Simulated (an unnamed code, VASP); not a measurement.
**MoSe2 in VASP and in the unnamed code**

INCAR

```
PREC     = Accurate       # precision mode
ENCUT    = 400            # plane-wave cutoff, eV
EDIFF    = 1E-6           # SCF threshold, eV
ISMEAR   = 0              # smearing method
SIGMA    = 0.02           # smearing width, eV
LREAL    = F              # projectors in reciprocal space
LASPH    = T              # aspherical terms in the spheres
NELM     = 120            # most SCF steps
ALGO     = Normal         # electronic algorithm
ISIF     = 2              # what is computed and relaxed
LWAVE    = F              # write WAVECAR
LCHARG   = F              # write CHGCAR
LDIPOL   = T            
IDIPOL   = 3            
DIPOL    = 0.5 0.5 0.500
GGA      = PE             # functional
IVDW     = 12             # dispersion correction
NBANDS   = 20             # bands
GGA_COMPAT= F            
NELMDL   = -8
```

The input KPOINTS:

```
regular mesh
0
Gamma
  9 9 1
```

File POSCAR:

```
MoSe2
1.0
    3.1510000000      0.0000000000      0.0000000000
   -1.5755000000      2.7288460473      0.0000000000
    0.0000000000      0.0000000000     32.6832869434
Se Mo
2 1
Direct
    0.3333333333      0.6666666667      0.4460772329
    0.3333333333      0.6666666667      0.5538999254
    0.0000000000      0.0000000000      0.4999876001
```

Input for the unnamed code:

```yaml
crystal:
  lattice:
    - [3.151, 0.0, 0.0]
    - [-1.5755, 2.7288460473, 0.0]
    - [0.0, 0.0, 32.6832869434]
  atoms:
    - { symbol: Se, position: [0.3333333333, 0.6666666667, 0.4460772329] }
    - { symbol: Mo, position: [0.0, 0.0, 0.4999876001] }
    - { symbol: Se, position: [0.3333333333, 0.6666666667, 0.5538999254] }
  periodic: [true, true, false]
basis:
  ecutwfc: 420
kpoints:
  mp_grid: { grid: [9, 9, 1] }
hamiltonian:
  xc: pbe
  pseudopotentials: { kind: paw, paw: { folder: soft_1 } }
  dispersion: d3bj
scf:
  occupations: { method: gaussian, width: 0.02 }
output:
  forces: true
  stress: true
  eigenvalues: true
```

Alike in both runs: task single point; functional PBE; dispersion D3(BJ); k mesh 9 × 9 × 1; occupations gaussian, width 0.02 eV; no spin polarisation.

|  | VASP | unnamed code |
| --- | --- | --- |
| version | VASP 6.6.1 | unnamed code |
| potentials or method | VASP PAW PBE potentials, release 64 (Se, Mo_sv), cutoff 400 eV | scalar-relativistic, plane waves, PAW |
| valence electrons in the cell | 26 | 46 |

|  | VASP | unnamed code | unnamed code less VASP |
| --- | --- | --- | --- |
| gap on the k mesh at the Fermi level (eV) | 1.31 | 1.31 | -0.002 |
| least direct gap on the mesh (eV) | 1.89 | 1.89 | -0.003 |
| rms of the force components (eV/Å) | 0.264 | 0.284 | +0.0195 |

VASP's potentials hold 26 valence electrons a cell and the unnamed code's 46, so a difference there can come from the potentials and not from the codes. The unnamed code's warnings: structure snapped to symmetry.

Cost of the runs:

|  | VASP | unnamed code |
| --- | --- | --- |
| wall time | not given | 9.8 s |
| run on | 1 core | 2 threads |
| processor | Intel Xeon 8259CL | Arm Neoverse N1 |
| launch command | `mpirun -np 1 vasp_std > vasp.out` | `dft run input.yaml --threads 2 --pin off --max-ram 6144MiB --backend cpu --events-out ev --progress --plain --runs-dir out` |

Each time is that of a single run on a shared host, so it is rough. A time includes anything else that the run computed. The unnamed code was a development build.
